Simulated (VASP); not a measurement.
A run of VASP 6.6.1 is set up as follows.

The input INCAR:

```
ALGO     = Normal         # electronic algorithm
EDIFF    = 1E-6           # SCF threshold, eV
ENCUT    = 520            # plane-wave cutoff, eV
GGA      = PE             # functional
ISIF     = 2              # what is computed and relaxed
ISMEAR   = -1             # smearing method
IVDW     = 12             # dispersion correction
LASPH    = T              # aspherical terms in the spheres
LCHARG   = T              # write CHGCAR
LELF     = T              # ELF
LREAL    = Auto         
LVHAR    = T            
LWAVE    = F              # write WAVECAR
NBANDS   = 78             # bands
NELM     = 80             # most SCF steps
PREC     = Accurate       # precision mode
SIGMA    = 0.02           # smearing width, eV
```

File KPOINTS:

```
k-points
0
Gamma
  1 1 1
```

File POSCAR:

```
N
1.0
    9.6720280000      0.0000000000      0.0000000000
    0.0000000000      9.6720280000      0.0000000000
    0.0000000000      0.0000000000      9.6720280000
N
24
Direct
    0.0714741521      0.9545361118      0.1223735084
    0.1540318121      0.8776132575      0.1280393316
    0.7821834263      0.3220730957      0.9600158312
    0.7573902805      0.4294652580      0.9423566598
   -0.0541561708      0.9334753787      0.7039578463
    0.0181554479      0.8862877568      0.7820696962
    0.6459451937      0.2451088851      0.5784309144
    0.6799814889      0.2025428380      0.4758154133
    0.4090145314      0.0754236857      0.8461100402
    0.4766115235      0.1672555125      0.8520860361
    0.3851312258      0.5025729868      0.6943218113
    0.2732208798      0.4911999841      0.7030686843
    0.6122914450      0.8964097292      0.1409011636
    0.5094795011      0.9453446578      0.1439201789
    0.5002260126      0.4430508266      0.3043622289
    0.4253192815      0.3678132445      0.2640604432
    0.6921402626      0.8545777576      0.5353375735
    0.7271277544      0.7469581354      0.5179162012
    0.3735927977      0.8429669558      0.5818945106
    0.2833945477      0.9052910103      0.5492022976
    0.9370527050      0.5474963472      0.5925024204
    0.9062732242      0.4672856613      0.6647106481
    0.1663560114      0.2413454552      0.9861737373
    0.1043834861      0.2284009103      0.8908989924
```

Potentials or basis: VASP PAW PBE potentials, release 64 (N).

Command:

```bash
$ cat potpaw_PBE.64/N/POTCAR > POTCAR
$ mpirun -np 1 vasp_gam > vasp.out
```

Task: Predict the pressure.

Result: 1.3 GPa.

Task: What does it give for the largest force?

Result: 5.742 eV/Å.

Task: Predict the dispersion energy per atom.

Result: -0.032 eV.

Forces in eV/Å, atoms in the order of the input:
```
N   -2.431  2.235 -0.142
N    2.428 -2.274  0.184
N    1.245 -5.527  0.933
N   -1.309  5.511 -0.856
N    1.238 -0.713  1.321
N   -1.174  0.749 -1.274
N    0.472 -0.572 -1.382
N   -0.441  0.558  1.369
N   -0.750 -1.116 -0.108
N    0.806  1.089  0.101
N    3.599  0.359 -0.288
N   -3.567 -0.365  0.287
N    1.652 -0.792 -0.038
N   -1.635  0.789  0.079
N    1.563  1.604  0.833
N   -1.574 -1.585 -0.856
N   -0.281  0.807  0.089
N    0.120 -0.755 -0.203
N    0.746 -0.567  0.291
N   -0.797  0.564 -0.314
N    1.407  3.244 -2.943
N   -1.252 -3.318  2.915
N    0.511  0.174  0.876
N   -0.578 -0.101 -0.873
```

Caveat: the k points lie up to 0.65 Å⁻¹ apart; the standard files for N, O and F lose accuracy on very short bonds.

Timing: the PBE+D3(BJ) single point behind this (24 atoms in its input) took 4 min of wall time on one MPI rank of AMD EPYC 7571. The host was shared with other jobs, which can slow a run.
